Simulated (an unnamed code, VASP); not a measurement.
# Two plane-wave programs on Si2Sn5

```
Si Sn
1.0
     5.08992    0.00000    0.00000
     0.00000    5.08992    0.00000
     0.00000    0.00000    6.99382
Si Sn
2 5
Direct
  0.00000 0.00000 0.97734
  0.50000 0.50000 0.54961
  0.50000 0.00000 0.23398
  0.00000 0.50000 0.23398
  0.50000 0.00000 0.78562
  0.00000 0.50000 0.78562
  0.00000 0.00000 0.49300
```

Alike in both runs: functional PBE; k mesh 4 × 4 × 2; occupations gaussian, width 0.2 eV; no spin polarisation.

The unnamed code relaxed the structure, and its values are those at the end. VASP's run is a single point on that final structure, the one shown.

|  | VASP | unnamed code |
| --- | --- | --- |
| version | VASP 6.6.1 | unnamed code |
| potentials or method | VASP PAW PBE potentials, release 64 (Si, Sn_d) | scalar-relativistic, plane waves, PAW |
| plane-wave cutoff (eV) | 520 | 420 |
| valence electrons in the cell | 78 | 78 |

```tsv
	VASP	unnamed code	unnamed code less VASP
gap on the k mesh at the Fermi level (eV)	none	none	-
pressure (GPa)	-0.1	0.0	+0.05
rms of the force components (eV/Å)	0.020	0.019	-0.0004
```

A gap of «none» marks a metal or a gap that the smearing closes.

The k mesh is coarse, so the values compare programs but aren't converged.

How long it took:

|  | unnamed code | VASP |
| --- | --- | --- |
| wall time | 129 s | not given |
| run on | 1 thread | 1 core |
| processor | Intel Xeon Platinum 8259CL (Skylake/Cascade Lake) | Intel Xeon Platinum 8488C (Sapphire Rapids) |
| launch command | `dft run input.yaml --threads 1 --pin off --max-ram 2560MiB --backend cpu --events-out ev --progress --plain --runs-dir out` | `mpirun -np 1 vasp_std > vasp.out` |

Each time is that of a single run on a shared host, so it is rough. The unnamed code's time covers its whole relaxation, of 13 steps. The unnamed code was a development build.
